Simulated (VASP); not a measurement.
Wanted: the native input for a VASP 6.6.1 run.

```
Task                   : single point
Functional             : PBE
Potentials or basis    : VASP PAW PBE potentials, release 64 (S, Au, Br)
Cutoff                 : 500 eV
k mesh                 : 4 × 4 × 4
Occupations            : gaussian, width 0.1 eV
Spin                   : no spin polarisation
Dipole correction      : no
Further INCAR settings : ALGO = Normal; EDIFF = 1e-06; NBANDS = 37
```

The structure of Au2SBr4 lies in POSCAR:

```
Au2SBr4
1.0
    6.4545641000      0.0000000000      0.0000000000
    0.0000000000      6.4545641000      0.0000000000
    0.0000000000      0.0000000000      5.8526676300
S Au Br
1 2 4
Direct
    0.0000000000      0.0000000000      0.5000000000
    0.5000000000      0.5000000000      0.5000000000
    0.0000000000      0.0000000000      0.0000000000
    0.7449892900      0.0000000000      0.0000000000
    0.2550107100      0.0000000000      0.0000000000
    0.0000000000      0.2550107100      0.0000000000
    0.0000000000      0.7449892900      0.0000000000
```

The cell was generated, and may not be a known phase.

One way to write it, as run:

INCAR

```
SYSTEM = Au2SBr4
PREC = Accurate
ENCUT = 500
EDIFF = 1E-6
ISMEAR = 0
SIGMA = 0.1
LREAL = .FALSE.
LASPH = .TRUE.
NELM = 120
ALGO = Normal
ISIF = 2
LWAVE = .FALSE.
LCHARG = .FALSE.
GGA = PE
NBANDS = 37
GGA_COMPAT = .FALSE.
```

KPOINTS

```
Automatic mesh
0
G
  4 4 4
  0 0 0
```

Potentials or basis: VASP PAW PBE potentials, release 64 (S, Au, Br).

Command:

```console
$ cat potpaw_PBE.64/S/POTCAR potpaw_PBE.64/Au/POTCAR potpaw_PBE.64/Br/POTCAR > POTCAR
$ mpirun -np 1 vasp_std > vasp.out
```

It gave:

The pressure is 114.8 GPa, the largest force is 78.278 eV/Å and the band gap on the k mesh is zero (bands 28 and 29 overlap by 0.56 eV).

Caveat: atoms lie so close that the PAW spheres overlap strongly, which falsifies energies and pressures; the stress differs along the axes, from 3 to 171 GPa; spin-orbit coupling is left out, which moves the levels of the heavy elements; forces of over 1 eV/Å act on the atoms, so gaps and moduli don't describe the material at rest.

It took 5.1 min on 1 thread of Intel Xeon 8481C (shared host), peak memory 0.4 GiB.
